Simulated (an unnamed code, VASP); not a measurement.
## AlFe: VASP beside the unnamed code

```
Al Fe
1.0
     2.89198    0.00000    0.00000
     0.00000    2.89198    0.00000
     0.00000    0.00000    2.89198
Al Fe
1 1
Direct
  0.00000 0.00000 0.00000
  0.50000 0.50000 0.50000
```

Alike in both runs: functional RPBE; k mesh 9 × 9 × 9; no spin polarisation.

The unnamed code relaxed the structure, and its values are those at the end. VASP's run is a single point on that final structure, the one shown.

|  | VASP | unnamed code |
| --- | --- | --- |
| version | VASP 6.6.1 | unnamed code |
| potentials or method | VASP PAW PBE potentials, release 64 (Al, Fe), cutoff 600 eV | PAW plane waves |
| occupations | fermi-dirac, width 0.1 eV | fermi-dirac |
| valence electrons in the cell | 11 | 19 |

|  | VASP | unnamed code | unnamed code less VASP |
| --- | --- | --- | --- |
| gap on the k mesh at the Fermi level (eV) | none | none | - |
| pressure (GPa) | -0.2 | 0.0 | +0.18 |

VASP's potentials were made for PBE, not for RPBE. A gap of «none» marks a metal or a gap that the smearing closes. VASP's potentials hold 11 valence electrons a cell and the unnamed code's 19, so a difference there can come from the potentials and not from the codes.

Cost of the runs:

|  | VASP | unnamed code |
| --- | --- | --- |
| wall time | not given | 4.3 s |
| run on | 1 core | 1 thread |
| processor | AMD EPYC 7R43 (Zen 3) | Arm Neoverse V2 |
| launch command | `mpirun -np 1 vasp_std > vasp.out` | `dft run input.yaml --threads 1 --pin off --max-ram 2560MiB --backend cpu --events-out ev --progress --plain --runs-dir out` |

Each run was timed once on a shared host, so it is rough. The unnamed code's time covers its whole relaxation, of 5 steps. The unnamed code was a development build. These times show the scale of the cost.
